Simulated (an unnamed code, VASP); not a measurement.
## Two plane-wave programs on Sn2Sb3Te

```
Sn Sb Te
1.0
     4.44955    0.00000    0.00000
    -2.22478    3.85342    0.00000
     0.00000    0.00000   10.77525
Sn Sb Te
2 3 1
Direct
  0.33333 0.66667 0.17677
  0.66667 0.33333 0.82323
  0.33333 0.66667 0.66257
  0.00000 0.00000 0.50000
  0.66667 0.33333 0.33743
  0.00000 0.00000 0.00000
```

Alike in both runs: functional PBE; k mesh 4 × 4 × 2; occupations gaussian, width 0.2 eV; no spin polarisation.

The unnamed code relaxed the structure, and its values are those at the end. VASP's run is a single point on that final structure, the one shown.

```csv
,VASP,unnamed code
version,VASP 6.6.1,unnamed code
potentials or method,"VASP PAW PBE potentials, release 64 (Sn_d, Sb, Te)","scalar-relativistic, plane waves, PAW"
plane-wave cutoff (eV),520,420
valence electrons in the cell,49,89
```

```tsv
	VASP	unnamed code	unnamed code less VASP
gap on the k mesh at the Fermi level (eV)	none	none	-
pressure (GPa)	-0.3	-0.3	+0.03
rms of the force components (eV/Å)	0.023	0.023	-0.0003
```

A gap of «none» marks a metal or a gap that the smearing closes. VASP's potentials hold 49 valence electrons a cell and the unnamed code's 89, so a difference there can come from the potentials and not from the codes.

The k mesh is coarse, so the values compare programs but aren't converged. Spin-orbit coupling is off throughout.

Run times:

|  | unnamed code | VASP |
| --- | --- | --- |
| wall time | 21 s | not given |
| run on | 1 thread | 1 core |
| processor | Intel Xeon Platinum 8259CL (Skylake/Cascade Lake) | Intel Xeon Platinum 8259CL (Skylake/Cascade Lake) |
| launch command | `dft run input.yaml --threads 1 --pin off --max-ram 2560MiB --backend cpu --events-out ev --progress --plain --runs-dir out` | `mpirun -np 1 vasp_std > vasp.out` |

Each time is that of a single run on a host shared with other jobs, which can slow it. The unnamed code's time covers its whole relaxation, of 4 steps. The unnamed code was a development build. These times show the scale of the cost.
